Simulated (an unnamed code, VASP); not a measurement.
B3N2 in VASP and in the unnamed code

```
B N
1.0
     5.14201    0.00000    0.00000
     0.00000    5.14201    0.00000
     0.00000    0.00000    2.71498
B N
6 4
Direct
  0.00000 0.00000 0.00000
  0.50000 0.50000 0.00000
  0.17680 0.67680 0.50000
  0.32320 0.17680 0.50000
  0.82320 0.32320 0.50000
  0.67680 0.82320 0.50000
  0.38270 0.88270 0.00000
  0.11730 0.38270 0.00000
  0.61730 0.11730 0.00000
  0.88270 0.61730 0.00000
```

Alike in both runs: task relaxation of cell and atoms; functional PBE; k mesh 4 × 4 × 6; occupations gaussian, width 0.1 eV; no spin polarisation.

|  | VASP | unnamed code |
| --- | --- | --- |
| version | VASP 6.6.1 | unnamed code |
| potentials or method | VASP PAW PBE potentials, release 64 (B, N), cutoff 600 eV | scalar-relativistic, plane waves, PAW |
| valence electrons in the cell | 38 | 38 |

|  | VASP | unnamed code | unnamed code less VASP |
| --- | --- | --- | --- |
| gap on the k mesh at the Fermi level, each at its own relaxed structure (eV) | none | none | - |
| relaxed volume (Å³/atom) | 11.27 | 13.39 | +2.119 |
| relaxed cell length with the largest relative difference (Å) | 6.521 | 7.111 | +0.5893 |

A gap of «none» marks a metal or a gap that the smearing closes. One of these differences is far larger than is usual between the two programs; its cause wasn't traced.

The k mesh is coarse, so the values compare programs but aren't converged. Noted on VASP's run: the volume moved by over 15 %.

Run times:

- unnamed code: 152 s of wall time on 1 thread of an Arm Neoverse V1, started by `dft run input.yaml --threads 1 --pin off --max-ram 2560MiB --backend cpu --events-out ev --progress --plain --runs-dir out`.

Each time is that of a single run on a shared host, so it is rough. The unnamed code's time covers its whole relaxation, of 33 steps. The unnamed code was a development build. These times show the scale of the cost.
